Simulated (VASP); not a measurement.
# In (Fmmm) in VASP: single point with r2SCAN

Aim: the single point of In with r2SCAN.

Everything below comes from runs of VASP 6.6.1. Logs are shortened: lines on timing, memory, paths and dates and some standing lists are left out, and cuts for length are marked.

## 1. The cell of the first run

The typed cell holds 1 atom: a = 3.428 Å, b = 3.429 Å, c = 3.191 Å, α = 62.26°, β = 62.28°, γ = 55.46°.

## 2. Single point, r2SCAN

POSCAR reads:

```
In
1.0
    0.0000000000      2.2555928184      2.5813177805
    2.2567263993      0.0000000000      2.5813177805
    2.2567263993      2.2555928184      0.0000000000
In
1
Direct
    0.0000000000      0.0000000000      0.0000000000
```

INCAR.step1 reads:

```
  ALGO = Normal
  EDIFF = 1E-5
  ENCUT = 550
  GGA = PE
  GGA_COMPAT = F
  ISMEAR = 0
  LASPH = T
  LCHARG = F
  LREAL = F
  LWAVE = T
  NBANDS = 12
  NELM = 120
  PREC = Accurate
  SIGMA = 0.1
```

INCAR.step2 reads:

```
  ALGO = Normal
  EDIFF = 1E-6
  ENCUT = 550
  GGA_COMPAT = F
  ISIF = 2
  ISMEAR = 0
  ISTART = 1
  LASPH = T
  LCHARG = F
  LMIXTAU = T
  LREAL = F
  LWAVE = F
  METAGGA = R2SCAN
  NBANDS = 12
  NELM = 120
  PREC = Accurate
  SIGMA = 0.1
```

KPOINTS reads:

```
k-points
0
Gamma
  20 20 20
```

Potentials or basis: VASP PAW PBE potentials, release 64 (In_d).

Launch:

```
> cat potpaw_PBE.64/In_d/POTCAR > POTCAR
> cp INCAR.step1 INCAR
> mpirun -np 1 vasp_std > vasp.out
> cp INCAR.step2 INCAR
> mpirun -np 1 vasp_std > vasp.out
```

OUTCAR:

```text
EDIFF = 1E-6
   ENCUT = 550
   ISIF = 2
   ISMEAR = 0
   ISTART = 1
   LASPH = T
   LREAL = F
   METAGGA = R2SCAN
   NELM = 120
   PREC = Accurate

 ion  position               nearest neighbor table
   1  0.000  0.000  0.000-

  LATTYP: Found a face centered orthorhombic cell.
 ALAT       =     4.5111856368
 B/A-ratio  =     1.0005025645
 C/A-ratio  =     1.1444076960

  Lattice vectors:

 A1 = (   2.2567263993,   0.0000000000,  -2.5813177805)
 A2 = (   0.0000000000,   2.2555928184,  -2.5813177805)
 A3 = (   2.2567263993,   2.2555928184,   0.0000000000)

Analysis of symmetry for initial positions (statically):
=====================================================================
 Subroutine PRICEL returns:
 Original cell was already a primitive cell.

 Routine SETGRP: Setting up the symmetry group for a
 face centered orthorhombic supercell.

 Subroutine GETGRP returns: Found  8 space group operations
 (whereof  8 operations were pure point group operations)
 out of a pool of  8 trial point group operations.

The static configuration has the point symmetry D_2h.

Analysis of symmetry for dynamics (positions and initial velocities):
=====================================================================
 Subroutine PRICEL returns:
 Original cell was already a primitive cell.

 Routine SETGRP: Setting up the symmetry group for a
 face centered orthorhombic supercell.

 Subroutine GETGRP returns: Found  8 space group operations
 (whereof  8 operations were pure point group operations)
 out of a pool of  8 trial point group operations.

The dynamic configuration has the point symmetry D_2h.

 Subroutine INISYM returns: Found  8 space group operations
 (whereof  8 operations are pure point group operations),
 and found     1 'primitive' translations

----------------------------------------------------------------------------------------

                                     Primitive cell

  volume of cell :      26.2791

  direct lattice vectors                    reciprocal lattice vectors
     0.000000000  2.255592818  2.581317781    -0.221559867  0.221671215  0.193699514
     2.256726399  0.000000000  2.581317781     0.221559867 -0.221671215  0.193699514
     2.256726399  2.255592818  0.000000000     0.221559867  0.221671215 -0.193699514

  length of vectors
     3.427958641  3.428704642  3.190691618     0.368437788  0.368437788  0.368437788

  position of ions in fractional coordinates (direct lattice)
     0.000000000  0.000000000  0.000000000

  ion indices of the primitive-cell ions
   primitive index   ion index
                 1           1

----------------------------------------------------------------------------------------

 KPOINTS: k-points

Automatic generation of k-mesh.
 Grid dimensions read from file:
 generate k-points for:   20   20   20

 Generating k-lattice:

  Cartesian coordinates                     Fractional coordinates (reciprocal lattice)
    -0.011077993  0.011083561  0.009684976     0.050000000 -0.000000000  0.000000000
     0.011077993 -0.011083561  0.009684976    -0.000000000  0.050000000  0.000000000
     0.011077993  0.011083561 -0.009684976     0.000000000  0.000000000  0.050000000

  Length of vectors
     0.018421889  0.018421889  0.018421889

  Shift w.r.t. Gamma in fractional coordinates (k-lattice)
     0.000000000  0.000000000  0.000000000

 Subroutine IBZKPT returns following result:
 ===========================================

 Found   1166 irreducible k-points:

 Following reciprocal coordinates:
            Coordinates               Weight
  0.000000  0.000000  0.000000      1.000000
  0.050000  0.000000 -0.000000      8.000000
  0.100000 -0.000000  0.000000      8.000000
  0.150000  0.000000  0.000000      8.000000
  0.200000 -0.000000  0.000000      8.000000
  0.250000  0.000000  0.000000      8.000000
[... 16 lines left out ...]
 -0.400000  0.050000  0.000000      8.000000
 -0.350000  0.050000  0.000000      8.000000
 [... further k-points ...]
   k-points           NKPTS =   1166   k-points in BZ     NKDIM =   1166   number of bands    NBANDS=     12
   number of dos      NEDOS =    301   number of ions     NIONS =      1
   total plane-waves  NPLWV =  18816
   dimension x,y,z NGX =    28 NGY =   28 NGZ =   24
   dimension x,y,z NGXF=    56 NGYF=   56 NGZF=   48
   ions per type =               1
   NGX,Y,Z   is equivalent  to a cutoff of  13.58, 13.58, 12.50 a.u.
   NGXF,Y,Z  is equivalent  to a cutoff of  27.16, 27.15, 25.01 a.u.
 SYSTEM =  unknown system
   PREC   = accura    normal or accurate (medium, high low for compatibility)
   ISTART =      1    job   : 0-new  1-cont  2-samecut
   ICHARG =      0    charge: 1-file 2-atom 10-const
   ISPIN  =      1    spin polarized calculation?
   LNONCOLLINEAR =      F non collinear calculations
   LSORBIT =      F    spin-orbit coupling
   LASPH  =      T    aspherical Exc in radial PAW
   ENCUT  =  550.0 eV  40.42 Ry    6.36 a.u.   6.56  6.56  6.10*2*pi/ulx,y,z
   NELM   =    120;   NELMIN=  2; NELMDL=  0     # of ELM steps
   EDIFF  = 0.1E-05   stopping-criterion for ELM
   LREAL  =      F    real-space projection
   EDIFFG = 0.1E-04   stopping-criterion for IOM
   NSW    =      0    number of steps for IOM
   IBRION =     -1    ionic relax: 0-MD 1-quasi-New 2-CG
   NFREE  =      0    steps in history (QN), initial steepest desc. (CG)
   ISIF   =      2    stress and relaxation
   ISYM   =      2    0-nonsym 1-usesym 2-fastsym
   POTIM  = 0.5000    time-step for ionic-motion
   TEBEG  =    0.0;   TEEND  =   0.0 temperature during run
   PSTRESS=    0.0 pullay stress
   NELECT =      13.0000    total number of electrons
   NUPDOWN=      -1.0000    fix difference up-down
   EMIN   =  10.00;   EMAX   =-10.00  energy-range for DOS
   EFERMI =   0.00;   METHOD = LEGACY
   ISMEAR =     0;   SIGMA  =   0.10  broadening in eV -4-tet -1-fermi 0-gaus
   EFERMI_NEDOS =   21; number of points for ismear=-14 and -15
   IALGO  =     38    algorithm
   IMIX   =      4    mixing-type and parameters
     AMIX     =   0.40;   BMIX     =  1.00
     AMIX_MAG =   1.60;   BMIX_MAG =  1.00
  volume/ion in A,a.u.               =      26.28       177.34
  Fermi-wavevector in a.u.,A,eV,Ry     =   1.294749  2.446721 22.808467  1.676375
  Thomas-Fermi vector in A             =   2.426312
   LORBIT       =      0    0 simple, 1 ext, 2 COOP (PROOUT), +10 PAW based schemes
   METAGGA = R2SCAN    functional components
   LHFCALC =     F    Hartree Fock is set to
   AEXX    =    0.0000 exact exchange contribution
   IVDW    =     0    specifies the selected vdW correction
   LEPSILON=     F    determine dielectric tensor
   LRPA    =     F    only Hartree local field effects (RPA)
 non-spin polarized calculation
 Gauss-broadening in eV      SIGMA  =   0.10
  energy-cutoff  :      550.00
  volume of cell :       26.28
 maximum number of plane-waves:       788
 NGX is ok and might be reduce to    28

 number of electron      13.0000004 magnetization

 Free energy of the ion-electron system (eV)
  ---------------------------------------------------
  ext. energy  EPLUGINS =         0.00000000
  ---------------------------------------------------
  free energy    TOTEN  =       -22.57483461 eV

  energy without entropy =      -22.57287400  energy(sigma->0) =      -22.57385431

 E-fermi :   7.4379     XC(G=0): -11.0473

 val. band max:        7.4374362249   @ k =  -0.3000   0.1500  -0.0000
 cond. band min:       7.4380581114   @ k =   0.3500  -0.2000   0.1500
 fundamental gap:      0.0006218865
 Fermi energy:         7.4379297285

 k-point     1 :       0.0000    0.0000    0.0000
  band No.  band energies     occupation
      1      -7.9408      2.00000
      2      -7.7360      2.00000
      3      -7.7271      2.00000
      4      -7.7266      2.00000
      5      -7.5230      2.00000
      6      -2.5696      2.00000
      7      18.5553      0.00000
      8      18.5568      0.00000
      9      18.7826      0.00000
     10      19.7603      0.00000
     11      21.8785      0.00000
     12      21.9810      0.00000

 k-point     2 :       0.0500    0.0000   -0.0000
  band No.  band energies     occupation
      1      -7.9351      2.00000
      2      -7.7355      2.00000
      3      -7.7271      2.00000
      4      -7.7231      2.00000
      5      -7.5257      2.00000
      6      -2.5119      2.00000
      7      17.8111      0.00000
      8      18.5034      0.00000
      9      18.5119      0.00000
     10      19.5950      0.00000
     11      21.6295      0.00000
     12      22.2331      0.00000

 k-point     3 :       0.1000   -0.0000    0.0000
  band No.  band energies     occupation
      1      -7.9199      2.00000
      2      -7.7424      2.00000
      3      -7.7180      2.00000
      4      -7.7125      2.00000
      5      -7.5329      2.00000
      6      -2.3378      2.00000
      7      16.1674      0.00000
      8      17.9666      0.00000
      9      18.3700      0.00000
     10      19.5181      0.00000
     11      21.0463      0.00000
     12      22.8531      0.00000
[... 286 lines left out ...]
 k-point    23 :      -0.4000    0.0500    0.0000
  band No.  band energies     occupation
      1      -7.8729      2.00000
      2      -7.8663      2.00000
      3      -7.6997      2.00000
      4      -7.5094      2.00000
      5      -7.4466      2.00000
      6       1.7170      2.00000
      7       5.5469      2.00000
      8      13.8906      0.00000
      9      18.0251      0.00000
     10      19.2044      0.00000
     11      20.0177      0.00000
     12      21.9621      0.00000

 k-point    24 :      -0.3500    0.0500    0.0000
  band No.  band energies     occupation
      1      -7.8677      2.00000
      2      -7.8537      2.00000
      3      -7.6913      2.00000
      4      -7.5288      2.00000
      5      -7.4770      2.00000
      6       0.7745      2.00000
      7       6.9536      2.00000
      8      14.0746      0.00000
      9      18.2633      0.00000
     10      19.4417      0.00000
     11      20.2032      0.00000
     12      22.1421      0.00000

 [... further k-points ...]

------------------------ aborting loop because EDIFF is reached ----------------------------------------

  FORCE on cell =-STRESS in cart. coord.  units (eV):
  Direction    XX          YY          ZZ          XY          YZ          ZX
  --------------------------------------------------------------------------------------
  -------------------------------------------------------------------------------------
  Total        0.0044247      0.0066770      0.0115136      0.0000000      0.0000000      0.0000000
  in kB        0.2697660      0.4070812      0.7019561      0.0000000      0.0000000      0.0000000
  external PRESSURE =       0.4596011 kB  Pullay stress =       0.0000000 kB

 VOLUME and BASIS-vectors are now :
 -----------------------------------------------------------------------------
  energy-cutoff  :      550.00
  volume of cell :       26.28
      direct lattice vectors                 reciprocal lattice vectors
     0.000000000  2.255592818  2.581317781    -0.221559867  0.221671215  0.193699514
     2.256726399  0.000000000  2.581317781     0.221559867 -0.221671215  0.193699514
     2.256726399  2.255592818  0.000000000     0.221559867  0.221671215 -0.193699514

 POSITION                                       TOTAL-FORCE (eV/Angst)
 -----------------------------------------------------------------------------------
      0.00000      0.00000      0.00000         0.000000      0.000000      0.000000
 -----------------------------------------------------------------------------------
    total drift:                               -0.000000     -0.000000     -0.000000

  FREE ENERGIE OF THE ION-ELECTRON SYSTEM (eV)
  ---------------------------------------------------
  free  energy   TOTEN  =       -22.5748346113 eV

  energy  without entropy=      -22.5728740003  energy(sigma->0) =      -22.57385431
```

Wall time 31 min (1 thread of Oxide Virtual Turin-like, shared host); peak memory 0.44 GiB.

Results:

```
Free energy            : -22.5748 eV
Pressure               : 0.0 GPa
Band gap on the k mesh : zero (an odd number of electrons rules out a gap without spin polarisation)
```

Levels at points of the mesh, in eV from the Fermi level:
| k point | band 3 | band 4 | band 5 | band 6 | band 7 | band 8 | band 9 | band 10 |
| --- | --- | --- | --- | --- | --- | --- | --- | --- |
| (0.00, 0.00, 0.00) | -15.17 | -15.16 | -14.96 | -10.01 | 11.12 | 11.12 | 11.34 | 12.32 |
| (0.50, 0.00, 0.00) | -15.15 | -14.93 | -14.86 | -4.43 | -3.55 | 7.05 | 10.37 | 10.95 |
| (0.50, 0.50, 0.00) | -14.88 | -14.88 | -14.88 | -3.71 | -3.19 | 5.61 | 5.62 | 8.95 |
| (0.50, 0.00, 0.50) | -14.94 | -14.92 | -14.75 | -1.93 | -1.16 | 3.22 | 4.21 | 7.28 |
| (0.00, 0.50, 0.50) | -14.94 | -14.92 | -14.75 | -1.94 | -1.17 | 3.23 | 4.22 | 7.29 |

Caveat: the PAW data sets were made with another functional, which shifts forces and pressure a little; spin-orbit coupling is left out, which moves the levels of the heavy elements.
